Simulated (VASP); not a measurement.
# Mg2O5 (Pmmm) in VASP: single point with PBE

Aim: the single point of Mg2O5 with PBE.

Program: VASP 6.6.1. These are calculated values, not measurements. Logs are shortened: lines on timing, memory, paths and dates and some standing lists are left out, and cuts for length are marked.

### 1 The cell of the first run

It takes space group Pmmm (No. 47, orthorhombic). The conventional cell has a = 3.864 Å, b = 4.089 Å, c = 5.921 Å, α = 90.00°, β = 90.00°, γ = 90.00°. Within 2.6 Å of Mg (site symmetry mmm) lie 6 O at 1.93 to 2.15 Å. Within 2.6 Å of Mg (site symmetry mmm) lie 6 O at 1.93 to 2.30 Å. O (site symmetry mm2) has 1 O at 1.32 Å within 1.8 Å. Within 2.6 Å of O (site symmetry mmm) lie 2 Mg at 1.93 Å. O (site symmetry mmm) has 2 Mg at 2.04 Å within 2.7 Å. Within 2.6 Å of O (site symmetry mmm) lie 2 Mg at 1.93 Å.

The cell was generated, and may not be a known phase.

### 2 Single point, PBE

Contents of INCAR:

```
SYSTEM = Mg2O5
PREC     = Accurate       ! precision mode
ENCUT    = 600            ! plane-wave cutoff, eV
EDIFF    = 1E-6           ! SCF threshold, eV
ISMEAR   = 0              ! smearing method
SIGMA    = 0.2            ! smearing width, eV
LREAL    = .False.        ! projectors in reciprocal space
LASPH    = .True.         ! aspherical terms in the spheres
NELM     = 120            ! most SCF steps
ALGO     = Normal         ! electronic algorithm
ISIF     = 2              ! what is computed and relaxed
LWAVE    = .False.        ! write WAVECAR
LCHARG   = .False.        ! write CHGCAR
GGA      = PE             ! functional
NBANDS   = 26             ! bands
GGA_COMPAT= .False.
```

Contents of KPOINTS:

```
Automatic mesh
0
Gamma
  4 4 3
  0 0 0
```

Contents of POSCAR:

```
Mg2O5
1.0
    4.0886682806      0.0000000000      0.0000000000
    0.0000000000      3.8641085277      0.0000000000
    0.0000000000      0.0000000000      5.9213266543
Mg O
2 5
Direct
    0.5000000000      0.0000000000      0.5000000000
    0.0000000000      0.0000000000      0.0000000000
    0.0000000000      0.0000000000      0.3882883836
    0.0000000000      0.0000000000      0.6117116164
    0.5000000000      0.5000000000      0.5000000000
    0.5000000000      0.0000000000      0.0000000000
    0.0000000000      0.5000000000      0.0000000000
```

Potentials or basis: VASP PAW PBE potentials, release 64 (Mg, O).

Started as:

```console
$ cat potpaw_PBE.64/Mg/POTCAR potpaw_PBE.64/O/POTCAR > POTCAR
$ mpirun -np 1 vasp_std > vasp.out
```

OUTCAR:

```text
SYSTEM = Mg2O5
   PREC = Accurate
   ENCUT = 600
   EDIFF = 1E-6
   ISMEAR = 0
   LREAL = .False.
   LASPH = .True.
   NELM = 120
   ISIF = 2
   GGA = PE

 ion  position               nearest neighbor table
   1  0.500  0.000  0.500-   5 1.93   5 1.93   3 2.15   4 2.15   3 2.15   4 2.15   2 3.60   2 3.60
                             2 3.60   2 3.60
   2  0.000  0.000  0.000-   7 1.93   7 1.93   6 2.04   6 2.04   3 2.30   4 2.30   1 3.60   1 3.60
                             1 3.60   1 3.60
   3  0.000  0.000  0.388-   4 1.32   1 2.15   1 2.15   2 2.30
   4  0.000  0.000  0.612-   3 1.32   1 2.15   1 2.15   2 2.30
   5  0.500  0.500  0.500-   1 1.93   1 1.93
   6  0.500  0.000  0.000-   2 2.04   2 2.04
   7  0.000  0.500  0.000-   2 1.93   2 1.93

  LATTYP: Found a simple orthorhombic cell.
 ALAT       =     3.8641085277
 B/A-ratio  =     1.0581142458
 C/A-ratio  =     1.5323913943

  Lattice vectors:

 A1 = (   0.0000000000,  -3.8641085277,   0.0000000000)
 A2 = (   4.0886682806,   0.0000000000,   0.0000000000)
 A3 = (   0.0000000000,   0.0000000000,   5.9213266543)

Analysis of symmetry for initial positions (statically):
=====================================================================
 Subroutine PRICEL returns:
 Original cell was already a primitive cell.

 Routine SETGRP: Setting up the symmetry group for a
 simple orthorhombic supercell.

 Subroutine GETGRP returns: Found  8 space group operations
 (whereof  8 operations were pure point group operations)
 out of a pool of  8 trial point group operations.

The static configuration has the point symmetry D_2h.

Analysis of symmetry for dynamics (positions and initial velocities):
=====================================================================
 Subroutine PRICEL returns:
 Original cell was already a primitive cell.

 Routine SETGRP: Setting up the symmetry group for a
 simple orthorhombic supercell.

 Subroutine GETGRP returns: Found  8 space group operations
 (whereof  8 operations were pure point group operations)
 out of a pool of  8 trial point group operations.

The dynamic configuration has the point symmetry D_2h.

 Subroutine INISYM returns: Found  8 space group operations
 (whereof  8 operations are pure point group operations),
 and found     1 'primitive' translations

----------------------------------------------------------------------------------------

                                     Primitive cell

  volume of cell :      93.5514

  direct lattice vectors                    reciprocal lattice vectors
     4.088668281  0.000000000  0.000000000     0.244578413  0.000000000  0.000000000
     0.000000000  3.864108528  0.000000000     0.000000000  0.258791903  0.000000000
     0.000000000  0.000000000  5.921326654     0.000000000  0.000000000  0.168881073

  length of vectors
     4.088668281  3.864108528  5.921326654     0.244578413  0.258791903  0.168881073

  position of ions in fractional coordinates (direct lattice)
     0.500000000  0.000000000  0.500000000
     0.000000000  0.000000000  0.000000000
     0.000000000  0.000000000  0.388288384
     0.000000000  0.000000000  0.611711616
     0.500000000  0.500000000  0.500000000
     0.500000000  0.000000000  0.000000000
     0.000000000  0.500000000  0.000000000

  ion indices of the primitive-cell ions
   primitive index   ion index
                 1           1
                 2           2
                 3           3
                 4           4
                 5           5
                 6           6
                 7           7

----------------------------------------------------------------------------------------

 KPOINTS: Automatic mesh

Automatic generation of k-mesh.
 Grid dimensions read from file:
 generate k-points for:    4    4    3

 Generating k-lattice:

  Cartesian coordinates                     Fractional coordinates (reciprocal lattice)
     0.061144603  0.000000000  0.000000000     0.250000000  0.000000000  0.000000000
     0.000000000  0.064697976  0.000000000     0.000000000  0.250000000  0.000000000
     0.000000000  0.000000000  0.056293691     0.000000000  0.000000000  0.333333333

  Length of vectors
     0.061144603  0.064697976  0.056293691

  Shift w.r.t. Gamma in fractional coordinates (k-lattice)
     0.000000000  0.000000000  0.000000000

 Subroutine IBZKPT returns following result:
 ===========================================

 Found     18 irreducible k-points:

 Following reciprocal coordinates:
            Coordinates               Weight
  0.000000  0.000000  0.000000      1.000000
  0.250000  0.000000  0.000000      2.000000
  0.500000  0.000000  0.000000      1.000000
  0.000000  0.250000  0.000000      2.000000
  0.250000  0.250000  0.000000      4.000000
  0.500000  0.250000  0.000000      2.000000
[... 10 lines left out ...]
  0.250000  0.500000  0.333333      4.000000
  0.500000  0.500000  0.333333      2.000000
   k-points           NKPTS =     18   k-points in BZ     NKDIM =     18   number of bands    NBANDS=     26
   number of dos      NEDOS =    301   number of ions     NIONS =      7
   total plane-waves  NPLWV =  55296
   dimension x,y,z NGX =    36 NGY =   32 NGZ =   48
   dimension x,y,z NGXF=    72 NGYF=   64 NGZF=   96
   ions per type =               2   5
   NGX,Y,Z   is equivalent  to a cutoff of  14.64, 13.77, 13.48 a.u.
   NGXF,Y,Z  is equivalent  to a cutoff of  29.28, 27.53, 26.95 a.u.
 SYSTEM =  Mg2O5
   PREC   = accura    normal or accurate (medium, high low for compatibility)
   ISTART =      0    job   : 0-new  1-cont  2-samecut
   ICHARG =      2    charge: 1-file 2-atom 10-const
   ISPIN  =      1    spin polarized calculation?
   LNONCOLLINEAR =      F non collinear calculations
   LSORBIT =      F    spin-orbit coupling
   LASPH  =      T    aspherical Exc in radial PAW
   ENCUT  =  600.0 eV  44.10 Ry    6.64 a.u.   8.17  7.72 11.83*2*pi/ulx,y,z
   NELM   =    120;   NELMIN=  2; NELMDL= -5     # of ELM steps
   EDIFF  = 0.1E-05   stopping-criterion for ELM
   LREAL  =      F    real-space projection
   EDIFFG = 0.1E-04   stopping-criterion for IOM
   NSW    =      0    number of steps for IOM
   IBRION =     -1    ionic relax: 0-MD 1-quasi-New 2-CG
   NFREE  =      0    steps in history (QN), initial steepest desc. (CG)
   ISIF   =      2    stress and relaxation
   ISYM   =      2    0-nonsym 1-usesym 2-fastsym
   POTIM  = 0.5000    time-step for ionic-motion
   TEBEG  =    0.0;   TEEND  =   0.0 temperature during run
   PSTRESS=    0.0 pullay stress
   NELECT =      34.0000    total number of electrons
   NUPDOWN=      -1.0000    fix difference up-down
   EMIN   =  10.00;   EMAX   =-10.00  energy-range for DOS
   EFERMI =   0.00;   METHOD = LEGACY
   ISMEAR =     0;   SIGMA  =   0.20  broadening in eV -4-tet -1-fermi 0-gaus
   EFERMI_NEDOS =   21; number of points for ismear=-14 and -15
   IALGO  =     38    algorithm
   IMIX   =      4    mixing-type and parameters
     AMIX     =   0.40;   BMIX     =  1.00
     AMIX_MAG =   1.60;   BMIX_MAG =  1.00
  volume/ion in A,a.u.               =      13.36        90.19
  Fermi-wavevector in a.u.,A,eV,Ry     =   1.168291  2.207750 18.570647  1.364904
  Thomas-Fermi vector in A             =   2.304780
   LORBIT       =      0    0 simple, 1 ext, 2 COOP (PROOUT), +10 PAW based schemes
   GGA     = PE    functional components
   LHFCALC =     F    Hartree Fock is set to
   AEXX    =    0.0000 exact exchange contribution
   IVDW    =     0    specifies the selected vdW correction
   LEPSILON=     F    determine dielectric tensor
   LRPA    =     F    only Hartree local field effects (RPA)
 non-spin polarized calculation
 Gauss-broadening in eV      SIGMA  =   0.20
  energy-cutoff  :      600.00
  volume of cell :       93.55
 maximum number of plane-waves:      3136
 NGX is ok and might be reduce to    36

 number of electron      33.9999985 magnetization

 Free energy of the ion-electron system (eV)
  ---------------------------------------------------
  ext. energy  EPLUGINS =         0.00000000
  ---------------------------------------------------
  free energy    TOTEN  =       -32.11800852 eV

  energy without entropy =      -31.87695706  energy(sigma->0) =      -31.99748279

 E-fermi :  -0.7653     XC(G=0):  -8.9369

 val. band max:       -0.7675507721   @ k =   0.5000   0.0000   0.3333
 cond. band min:      -0.7644563329   @ k =   0.2500   0.0000   0.3333
 fundamental gap:      0.0030944392
 Fermi energy:        -0.7653492688

 k-point     1 :       0.0000    0.0000    0.0000
  band No.  band energies     occupation
      1     -24.9448      2.00000
      2     -16.8529      2.00000
      3     -16.1397      2.00000
      4     -15.8937      2.00000
      5     -15.2945      2.00000
      6      -7.7560      2.00000
[... 18 lines left out ...]
     25      11.8847      0.00000
     26      12.5552      0.00000

 k-point     2 :       0.2500    0.0000    0.0000
  band No.  band energies     occupation
      1     -24.9242      2.00000
      2     -16.7192      2.00000
      3     -16.1672      2.00000
      4     -16.0013      2.00000
      5     -15.2890      2.00000
      6      -7.7766      2.00000
[... 18 lines left out ...]
     25      11.7889      0.00000
     26      11.8693      0.00000

 k-point     3 :       0.5000    0.0000    0.0000
  band No.  band energies     occupation
      1     -24.9035      2.00000
      2     -16.4794      2.00000
      3     -16.2972      2.00000
      4     -16.1130      2.00000
      5     -15.2836      2.00000
      6      -7.7973      2.00000
[... 398 lines left out ...]
 k-point    17 :       0.2500    0.5000    0.3333
  band No.  band energies     occupation
      1     -24.9077      2.00000
      2     -16.3579      2.00000
      3     -16.2515      2.00000
      4     -16.0466      2.00000
      5     -15.2536      2.00000
      6      -7.7745      2.00000
[... 18 lines left out ...]
     25      11.4310      0.00000
     26      12.4048      0.00000

 k-point    18 :       0.5000    0.5000    0.3333
  band No.  band energies     occupation
      1     -24.8891      2.00000
      2     -16.3448      2.00000
      3     -16.1903      2.00000
      4     -16.0313      2.00000
      5     -15.2778      2.00000
      6      -7.7444      2.00000
[... 18 lines left out ...]
     25      10.9129      0.00000
     26      11.7687      0.00000

------------------------ aborting loop because EDIFF is reached ----------------------------------------

  FORCE on cell =-STRESS in cart. coord.  units (eV):
  Direction    XX          YY          ZZ          XY          YZ          ZX
  --------------------------------------------------------------------------------------
  -------------------------------------------------------------------------------------
  Total       -0.1175918     -0.4825646      0.0299492      0.0000000      0.0000000      0.0000000
  in kB       -2.0138981     -8.2644855      0.5129145      0.0000000      0.0000000      0.0000000
  external PRESSURE =      -3.2551564 kB  Pullay stress =       0.0000000 kB

 VOLUME and BASIS-vectors are now :
 -----------------------------------------------------------------------------
  energy-cutoff  :      600.00
  volume of cell :       93.55
      direct lattice vectors                 reciprocal lattice vectors
     4.088668281  0.000000000  0.000000000     0.244578413  0.000000000  0.000000000
     0.000000000  3.864108528  0.000000000     0.000000000  0.258791903  0.000000000
     0.000000000  0.000000000  5.921326654     0.000000000  0.000000000  0.168881073

 POSITION                                       TOTAL-FORCE (eV/Angst)
 -----------------------------------------------------------------------------------
      2.04433      0.00000      2.96066         0.000000      0.000000      0.000000
      0.00000      0.00000      0.00000         0.000000      0.000000      0.000000
      0.00000      0.00000      2.29918        -0.000000      0.000000     -0.534363
      0.00000      0.00000      3.62214         0.000000      0.000000      0.534363
      2.04433      1.93205      2.96066         0.000000      0.000000      0.000000
      2.04433      0.00000      0.00000         0.000000      0.000000      0.000000
      0.00000      1.93205      0.00000         0.000000      0.000000      0.000000
 -----------------------------------------------------------------------------------
    total drift:                                0.000000      0.000000     -0.000000

  FREE ENERGIE OF THE ION-ELECTRON SYSTEM (eV)
  ---------------------------------------------------
  free  energy   TOTEN  =       -32.1180085154 eV

  energy  without entropy=      -31.8769570642  energy(sigma->0) =      -31.99748279
```

Wall time 93 s (1 thread of Intel Xeon (Emerald Rapids), shared host); peak memory 0.24 GiB.

Results:

```yaml
Free_energy: -32.1180 eV
Pressure: -0.3 GPa
Largest_force: 0.534 eV/Å
Band_gap_on_the_k_mesh: zero (bands 17 and 18 overlap by 0.33 eV)
```

Forces in eV/Å, atoms in the order of the input:
```
Mg   0.000  0.000  0.000
Mg   0.000  0.000  0.000
O    0.000  0.000 -0.534
O    0.000  0.000  0.534
O    0.000  0.000  0.000
O    0.000  0.000  0.000
O    0.000  0.000  0.000
```

Levels at points of the mesh, in eV from the Fermi level:
```csv
k point,band 14,band 15,band 16,band 17,band 18,band 19,band 20,band 21
"(0.00, 0.00, 0.00)",-0.18,-0.15,-0.01,0.01,0.16,0.26,6.02,6.51
"(0.50, 0.00, 0.00)",-0.63,-0.48,-0.41,-0.11,-0.02,0.17,6.33,7.82
"(0.00, 0.50, 0.00)",-0.74,-0.70,-0.70,-0.23,-0.13,0.45,6.28,8.34
"(0.50, 0.50, 0.00)",-0.48,-0.41,-0.04,0.08,0.35,0.72,6.03,9.33
```

Caveat: the k points lie up to 0.41 Å⁻¹ apart; semilocal functionals underestimate gaps, and a narrow one can read as zero.
